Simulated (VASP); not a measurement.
Write the native input for VASP 6.6.1 that does the following.

```
Task                   : single point
Functional             : PBEsol
Potentials or basis    : VASP PAW PBE potentials, release 64 (Hf_pv)
Cutoff                 : 500 eV
k mesh                 : 12 × 12 × 7
Occupations            : fermi-dirac, width 0.05 eV
Spin                   : no spin polarisation
Dipole correction      : no
Further INCAR settings : ALGO = Normal; EDIFF = 1e-06; NBANDS = 17
```

The structure of Hf lies in POSCAR:

```
Hf
1.0
    3.1596308836      0.0000000000      0.0000000000
   -1.5798154418      2.7363206118      0.0000000000
    0.0000000000      0.0000000000      5.0003035386
Hf
2
Direct
    0.3333333333      0.6666666667      0.2500000000
    0.6666666667      0.3333333333      0.7500000000
```

One way to write it, as run:

INCAR

```
SYSTEM = Hf
ALGO = Normal ; EDIFF = 1E-6
ENCUT = 500 ; GGA = PS
GGA_COMPAT = .False. ; ISIF = 2
ISMEAR = -1 ; LASPH = .True.
LCHARG = .False. ; LREAL = .False.
LWAVE = .False. ; NBANDS = 17
NELM = 120 ; PREC = Accurate
SIGMA = 0.05
```

KPOINTS

```
k-points
0
Gamma
  12 12 7
  0 0 0
```

Potentials or basis: VASP PAW PBE potentials, release 64 (Hf_pv).

Launch:

```bash
$ cat potpaw_PBE.64/Hf_pv/POTCAR > POTCAR
$ mpirun -np 1 vasp_std > vasp.out
```

Results of the run:

| Property | Result |
| --- | --- |
| Pressure | -0.4 GPa |
| Band gap on the k mesh | zero (bands 10 and 11 overlap by 1.45 eV) |

Caveat: the PAW data sets were made with another functional, which shifts forces and pressure a little; spin-orbit coupling is left out, which moves the levels of the heavy elements.

Run time: 29 s on 1 thread of Intel(R) Xeon(R) Processor (Emerald Rapids), on a shared host, peak memory 0.18 GiB.
